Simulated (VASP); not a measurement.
# HgTe (F-43m) in VASP: notebook

Runs on HgTe. Level: PBEsol. Tasks: vibrations by perturbation theory.

All numbers are computed with VASP 6.6.1; they aren't measurements. Logs are shortened: lines on timing, memory, paths and dates and some standing lists are left out, and cuts for length are marked.

### Step 1. The cell of the first run

It takes space group F-43m (No. 216, cubic). The conventional cell has a = 5.858 Å, b = 5.858 Å, c = 5.858 Å, α = 90.00°, β = 90.00°, γ = 90.00°. Within 3.3 Å of Hg (site symmetry -43m) lie 4 Te at 2.54 Å. Te (site symmetry -43m) has 4 Hg at 2.54 Å within 3.3 Å.

### Step 2. Vibrations by perturbation theory, PBEsol

INCAR reads:

```
SYSTEM = HgTe
PREC = Accurate
ENCUT = 520
EDIFF = 1E-8
ISMEAR = -1
SIGMA = 0.15
LREAL = .False.
LASPH = .True.
NELM = 60
ALGO = Normal
ISIF = 2
LWAVE = .False.
LCHARG = .False.
GGA = PS
NBANDS = 16
IBRION = 8
NSW = 1
```

KPOINTS reads:

```
Automatic mesh
0
Gamma
  12 12 12
  0 0 0
```

POSCAR reads:

```
HgTe
1.0
    0.0000000000      2.9290832853      2.9290832853
    2.9290832853      0.0000000000      2.9290832853
    2.9290832853      2.9290832853      0.0000000000
Hg Te
1 1
Direct
    0.0000000000      0.0000000000      0.0000000000
    0.7500000000      0.7500000000      0.7500000000
```

Potentials or basis: VASP PAW PBE potentials, release 64 (Hg, Te).

Launch:

```console
$ cat potpaw_PBE.64/Hg/POTCAR potpaw_PBE.64/Te/POTCAR > POTCAR
$ mpirun -np 1 vasp_std > vasp.out
```

OUTCAR:

```text
SYSTEM = HgTe
   PREC = Accurate
   ENCUT = 520
   EDIFF = 1E-8
   ISMEAR = -1
   LREAL = .False.
   LASPH = .True.
   NELM = 60
   ISIF = 2
   GGA = PS
   IBRION = 8
   NSW = 1

 ion  position               nearest neighbor table
   1  0.000  0.000  0.000-   2 2.54   2 2.54   2 2.54   2 2.54
   2  0.750  0.750  0.750-   1 2.54   1 2.54   1 2.54   1 2.54

  LATTYP: Found a face centered cubic cell.
 ALAT       =     5.8581665706

  Lattice vectors:

 A1 = (   0.0000000000,   2.9290832853,   2.9290832853)
 A2 = (   2.9290832853,   0.0000000000,   2.9290832853)
 A3 = (   2.9290832853,   2.9290832853,   0.0000000000)

Analysis of symmetry for initial positions (statically):
=====================================================================
 Subroutine PRICEL returns:
 Original cell was already a primitive cell.

 Routine SETGRP: Setting up the symmetry group for a
 face centered cubic supercell.

 Subroutine GETGRP returns: Found 24 space group operations
 (whereof 24 operations were pure point group operations)
 out of a pool of 48 trial point group operations.

The static configuration has the point symmetry T_d .

Analysis of symmetry for dynamics (positions and initial velocities):
=====================================================================
 Subroutine PRICEL returns:
 Original cell was already a primitive cell.

 Routine SETGRP: Setting up the symmetry group for a
 face centered cubic supercell.

 Subroutine GETGRP returns: Found 24 space group operations
 (whereof 24 operations were pure point group operations)
 out of a pool of 48 trial point group operations.

The dynamic configuration has the point symmetry T_d .

 Subroutine INISYM returns: Found 24 space group operations
 (whereof 24 operations are pure point group operations),
 and found     1 'primitive' translations

----------------------------------------------------------------------------------------

                                     Primitive cell

  volume of cell :      50.2603

  direct lattice vectors                    reciprocal lattice vectors
     0.000000000  2.929083285  2.929083285    -0.170701872  0.170701872  0.170701872
     2.929083285  0.000000000  2.929083285     0.170701872 -0.170701872  0.170701872
     2.929083285  2.929083285  0.000000000     0.170701872  0.170701872 -0.170701872

  length of vectors
     4.142349307  4.142349307  4.142349307     0.295664315  0.295664315  0.295664315

  position of ions in fractional coordinates (direct lattice)
     0.000000000  0.000000000  0.000000000
     0.750000000  0.750000000  0.750000000

  ion indices of the primitive-cell ions
   primitive index   ion index
                 1           1
                 2           2

----------------------------------------------------------------------------------------

 KPOINTS: Automatic mesh

Automatic generation of k-mesh.
 Grid dimensions read from file:
 generate k-points for:   12   12   12

 Generating k-lattice:

  Cartesian coordinates                     Fractional coordinates (reciprocal lattice)
    -0.014225156  0.014225156  0.014225156     0.083333333  0.000000000  0.000000000
     0.014225156 -0.014225156  0.014225156     0.000000000  0.083333333  0.000000000
     0.014225156  0.014225156 -0.014225156     0.000000000  0.000000000  0.083333333
[... 76 lines left out ...]
     AMIX     =   0.40;   BMIX     =  1.00
     AMIX_MAG =   1.60;   BMIX_MAG =  1.00
  volume/ion in A,a.u.               =      25.13       169.59
  Fermi-wavevector in a.u.,A,eV,Ry     =   1.162583  2.196963 18.389622  1.351599
  Thomas-Fermi vector in A             =   2.299142
   LORBIT       =      0    0 simple, 1 ext, 2 COOP (PROOUT), +10 PAW based schemes
   GGA     = PS    functional components
   LHFCALC =     F    Hartree Fock is set to
   AEXX    =    0.0000 exact exchange contribution
   IVDW    =     0    specifies the selected vdW correction
   LEPSILON=     F    determine dielectric tensor
   LRPA    =     F    only Hartree local field effects (RPA)
 non-spin polarized calculation
  energy-cutoff  :      520.00
  volume of cell :       50.26
 maximum number of plane-waves:      1369
   NGX = 15   NGY = 15   NGZ = 15

--------------------------------------- Ionic step        1  -------------------------------------------

 number of electron      18.0000000 magnetization

 Free energy of the ion-electron system (eV)
  ---------------------------------------------------
  ext. energy  EPLUGINS =         0.00000000
  ---------------------------------------------------
  free energy    TOTEN  =        -3.07242153 eV

  energy without entropy =       -3.06905338  energy(sigma->0) =       -3.07073745

 E-fermi :   6.9789     XC(G=0): -10.3421

 val. band max:        6.7450759015   @ k =   0.0000   0.0000   0.0000
 cond. band min:       7.3396288731   @ k =   0.5000   0.0000   0.0000
 fundamental gap:      0.5945529716
 Fermi energy:         6.9789100453

 k-point     1 :       0.0000    0.0000    0.0000
  band No.  band energies     occupation
      1      -8.0249      2.00000
      2      -2.9056      2.00000
      3      -2.9056      2.00000
      4      -2.9056      2.00000
      5      -1.9400      2.00000
      6      -1.9400      2.00000
[... 433 lines left out ...]
      3      -2.5998      2.00000
      4      -2.0329      2.00000
      5      -1.9256      2.00000
      6      -1.5654      2.00000
[... 8 lines left out ...]
     15      16.1646      0.00000
     16      16.3761      0.00000

 [... further k-points ...]

------------------------ aborting loop because EDIFF is reached ----------------------------------------

  FORCE on cell =-STRESS in cart. coord.  units (eV):
  Direction    XX          YY          ZZ          XY          YZ          ZX
  --------------------------------------------------------------------------------------
  -------------------------------------------------------------------------------------
  Total        9.5725582      9.5725582      9.5725582     -0.0000000      0.0000000      0.0000000
  in kB      305.1500458    305.1500458    305.1500458     -0.0000000      0.0000000      0.0000000
  external PRESSURE =     305.1500458 kB  Pullay stress =       0.0000000 kB

 VOLUME and BASIS-vectors are now :
 -----------------------------------------------------------------------------
  energy-cutoff  :      520.00
  volume of cell :       50.26
      direct lattice vectors                 reciprocal lattice vectors
     0.000000000  2.929083285  2.929083285    -0.170701872  0.170701872  0.170701872
     2.929083285  0.000000000  2.929083285     0.170701872 -0.170701872  0.170701872
     2.929083285  2.929083285  0.000000000     0.170701872  0.170701872 -0.170701872

 POSITION                                       TOTAL-FORCE (eV/Angst)
 -----------------------------------------------------------------------------------
      0.00000      0.00000      0.00000        -0.000000     -0.000000     -0.000000
      4.39362      4.39362      4.39362         0.000000      0.000000      0.000000
 -----------------------------------------------------------------------------------
    total drift:                                0.000000      0.000000      0.000000

  FREE ENERGIE OF THE ION-ELECTRON SYSTEM (eV)
  ---------------------------------------------------
  free  energy   TOTEN  =        -3.0724215290 eV

  energy  without entropy=       -3.0690533755  energy(sigma->0) =       -3.07073745

[... ionic steps 2 to 3 ...]

--------------------------------------- Ionic step        4  -------------------------------------------

------------------------ aborting loop because EDIFF is reached ----------------------------------------

[... ionic steps 5 to 6 ...]

--------------------------------------- Ionic step        7  -------------------------------------------

 Free energy of the ion-electron system (eV)
  ---------------------------------------------------
  ---------------------------------------------------
  free energy    TOTEN  =        -0.04641625 eV

  energy without entropy =       -0.04641625

------------------------ aborting loop because EDIFF is reached ----------------------------------------

 INTERNAL STRAIN TENSOR  FOR ION    2  DIRECTION 1   (eV/Angst):
 -----------------------------------------------------------------------------
    -0.00894  0.00000  0.00000
     0.00000  0.00993 22.87238
     0.00000 22.87238  0.00993

 INTERNAL STRAIN TENSOR FOR ION    2 for displacements in x,y,z  (eV/Angst):
          X           Y           Z          XY          YZ          ZX
  --------------------------------------------------------------------------------
  x     0.00000     0.00000     0.00000     0.00000    22.87238     0.00000
  y     0.00000     0.00000     0.00000     0.00000     0.00000    22.87238
  z     0.00000     0.00000     0.00000    22.87238     0.00000     0.00000

 SECOND DERIVATIVES (NOT SYMMETRIZED)
 ------------------------------------
               1X          1Y          1Z          2X          2Y          2Z
  1X   -12.086543    0.000000    0.000000   12.086543    0.000000    0.000000
  1Y     0.000000  -12.086543    0.000000    0.000000   12.086543    0.000000
  1Z     0.000000    0.000000  -12.086543    0.000000    0.000000   12.086543
  2X    12.087727    0.000000    0.000000  -12.087727    0.000000    0.000000
  2Y     0.000000   12.087727    0.000000    0.000000  -12.087727    0.000000
  2Z     0.000000    0.000000   12.087727    0.000000    0.000000  -12.087727

 Eigenvectors and eigenvalues of the dynamical matrix
 ----------------------------------------------------

   1 f  =    6.154567 THz    38.670282 2PiTHz  205.294242 cm-1    25.453231 meV
             X         Y         Z           dx          dy          dz
      0.000000  0.000000  0.000000     0.000000    0.623519    0.000000
      4.393625  4.393625  4.393625     0.000000   -0.781808    0.000000
[... 21 lines left out ...]
   6 f/i=    0.000147 THz     0.000923 2PiTHz    0.004898 cm-1     0.000607 meV
             X         Y         Z           dx          dy          dz
      0.000000  0.000000  0.000000     0.000000    0.000000    0.781808
      4.393625  4.393625  4.393625     0.000000    0.000000    0.623519

--------------------------------------------------------------------------------------------------------

 ELASTIC MODULI CONTR FROM IONIC RELAXATION (kBar)
 Direction    XX          YY          ZZ          XY          YZ          ZX
 --------------------------------------------------------------------------------
 XX           0.0000      0.0000      0.0000      0.0000      0.0000      0.0000
 YY           0.0000      0.0000      0.0000      0.0000      0.0000      0.0000
 ZZ           0.0000      0.0000      0.0000      0.0000      0.0000      0.0000
 XY           0.0000      0.0000      0.0000  -1405.5946      0.0000      0.0000
 YZ           0.0000      0.0000      0.0000      0.0000  -1405.5946      0.0000
 ZX           0.0000      0.0000      0.0000      0.0000      0.0000  -1405.5946
 --------------------------------------------------------------------------------
```

It took 4.7 min on 1 thread of Intel Xeon Platinum 8488C (Sapphire Rapids), shared host; peak memory 0.59 GiB.

Results:

```yaml
Highest_phonon_frequency_at_Γ_LO-TO_splitting_left_out: 205 cm⁻¹
```

Phonon frequencies in cm⁻¹ (negative: imaginary):
| q point | frequencies |
| --- | --- |
| (0.000, 0.000, 0.000) | 0 0 0 205 205 205 |

Caveat: the cell stands under pressure or tension, which shifts response properties; the PAW data sets were made with another functional, which shifts forces and pressure a little; spin-orbit coupling is left out, which moves the levels of the heavy elements.

### Step 3. Vibrations by perturbation theory, PBEsol

This run uses another cell than the first one, of 34.49 Å³/atom.

INCAR reads:

```
SYSTEM = HgTe
  PREC = Accurate
  ENCUT = 520
  EDIFF = 1E-8
  ISMEAR = -1
  SIGMA = 0.15
  LREAL = .FALSE.
  LASPH = .TRUE.
  NELM = 80
  ALGO = Normal
  ISIF = 2
  LWAVE = .FALSE.
  LCHARG = .FALSE.
  GGA = PS
  NBANDS = 16
  IBRION = 8
  NSW = 1
```

KPOINTS reads:

```
regular mesh
0
G
  12 12 12
  0 0 0
```

POSCAR reads:

```
HgTe
1.0
    0.0000000000      3.2552270069      3.2552270069
    3.2552270069      0.0000000000      3.2552270069
    3.2552270069      3.2552270069      0.0000000000
Hg Te
1 1
Direct
    0.0000000000      0.0000000000      0.0000000000
    0.7500000000      0.7500000000      0.7500000000
```

Potentials or basis: VASP PAW PBE potentials, release 64 (Hg, Te).

Launch:

```console
$ cat potpaw_PBE.64/Hg/POTCAR potpaw_PBE.64/Te/POTCAR > POTCAR
$ mpirun -np 1 vasp_std > vasp.out
```

OUTCAR:

```text
SYSTEM = HgTe
   PREC = Accurate
   ENCUT = 520
   EDIFF = 1E-8
   ISMEAR = -1
   LREAL = .FALSE.
   LASPH = .TRUE.
   NELM = 80
   ISIF = 2
   GGA = PS
   IBRION = 8
   NSW = 1

 ion  position               nearest neighbor table
   1  0.000  0.000  0.000-   2 2.82   2 2.82   2 2.82   2 2.82
   2  0.750  0.750  0.750-   1 2.82   1 2.82   1 2.82   1 2.82

  LATTYP: Found a face centered cubic cell.
 ALAT       =     6.5104540138

  Lattice vectors:

 A1 = (   0.0000000000,   3.2552270069,   3.2552270069)
 A2 = (   3.2552270069,   0.0000000000,   3.2552270069)
 A3 = (   3.2552270069,   3.2552270069,   0.0000000000)

Analysis of symmetry for initial positions (statically):
=====================================================================
 Subroutine PRICEL returns:
 Original cell was already a primitive cell.

[... 686 lines left out ...]

 INTERNAL STRAIN TENSOR  FOR ION    2  DIRECTION 1   (eV/Angst):
 -----------------------------------------------------------------------------
     0.00126  0.00000  0.00000
     0.00000  0.00299  4.70288
     0.00000  4.70288  0.00299

 INTERNAL STRAIN TENSOR FOR ION    2 for displacements in x,y,z  (eV/Angst):
          X           Y           Z          XY          YZ          ZX
  --------------------------------------------------------------------------------
  x     0.00000     0.00000     0.00000     0.00000     4.70288     0.00000
  y     0.00000    -0.00000     0.00000     0.00000     0.00000     4.70288
  z     0.00000     0.00000     0.00000     4.70288     0.00000     0.00000

 SECOND DERIVATIVES (NOT SYMMETRIZED)
 ------------------------------------
               1X          1Y          1Z          2X          2Y          2Z
  1X    -3.503612    0.000000    0.000000    3.503612    0.000000    0.000000
  1Y     0.000000   -3.503612    0.000000    0.000000    3.503612    0.000000
  1Z     0.000000    0.000000   -3.503612    0.000000    0.000000    3.503612
  2X     3.500306    0.000000    0.000000   -3.500306    0.000000    0.000000
  2Y     0.000000    3.500306    0.000000    0.000000   -3.500306    0.000000
  2Z     0.000000    0.000000    3.500306    0.000000    0.000000   -3.500306

 Eigenvectors and eigenvalues of the dynamical matrix
 ----------------------------------------------------

   1 f  =    3.312578 THz    20.813545 2PiTHz  110.495725 cm-1    13.699718 meV
             X         Y         Z           dx          dy          dz
      0.000000  0.000000  0.000000     0.000000   -0.623718   -0.000000
      4.882841  4.882841  4.882841    -0.000000    0.781650   -0.000000
[... 21 lines left out ...]
   6 f/i=    0.000762 THz     0.004790 2PiTHz    0.025429 cm-1     0.003153 meV
             X         Y         Z           dx          dy          dz
      0.000000  0.000000  0.000000     0.001309    0.666912    0.407680
      4.882841  4.882841  4.882841     0.001045    0.532163    0.325308

--------------------------------------------------------------------------------------------------------

 ELASTIC MODULI CONTR FROM IONIC RELAXATION (kBar)
 Direction    XX          YY          ZZ          XY          YZ          ZX
 --------------------------------------------------------------------------------
 XX          -0.0000     -0.0000     -0.0000     -0.0000     -0.0000     -0.0000
 YY          -0.0000     -0.0000     -0.0000     -0.0000     -0.0000      0.0000
 ZZ          -0.0000     -0.0000     -0.0000     -0.0000     -0.0000     -0.0000
 XY          -0.0000     -0.0000     -0.0000   -155.9820      0.0000      0.0000
 YZ          -0.0000     -0.0000     -0.0000      0.0000   -155.9820      0.0000
 ZX          -0.0000      0.0000     -0.0000      0.0000      0.0000   -155.9820
 --------------------------------------------------------------------------------
```

stdout:

```text
POSCAR found type information on POSCAR HgTe
 POSCAR found :  2 types and       2 ions
 scaLAPACK will be used
 -----------------------------------------------------------------------------
|                                                                             |
|                                                                             |
|     You enforced a specific xc type in the INCAR file but a different       |
|     I HOPE YOU KNOW WHAT YOU ARE DOING!                                     |
|                                                                             |
 -----------------------------------------------------------------------------

 LDA part: xc-table for (Slater+PW92), standard interpolation
 POSCAR, INCAR and KPOINTS ok, starting setup
 FFT: planning ... GRIDC
 FFT: planning ... GRID_SOFT
 FFT: planning ... GRID
 WAVECAR not read
 entering main loop
 Linear response reoptimize wavefunctions to high precision
 Linear response DOF=           2
 Linear response progress:
 first order change of Fermi-energy  -0.62001E-04
 force on displaced ion       1 direction 1 :  -3.504   0.000   0.000
 Linear response progress:
 first order change of Fermi-energy   0.22733E-03
 force on displaced ion       2 direction 1 :  -3.500   0.000   0.000
 Linear response finished
```

It took 8 min on 1 thread of AMD EPYC 9R45 (Zen 5), shared host; peak memory 0.74 GiB.

Results:

```yaml
Highest_phonon_frequency_at_Γ_LO-TO_splitting_left_out: 110 cm⁻¹
```

Phonon frequencies in cm⁻¹ (negative: imaginary):
| q point | frequencies |
| --- | --- |
| (0.000, 0.000, 0.000) | 0 0 0 110 110 110 |

Caveat: the PAW data sets were made with another functional, which shifts forces and pressure a little; spin-orbit coupling is left out, which moves the levels of the heavy elements.

(Part 1 of 2 ends here.)
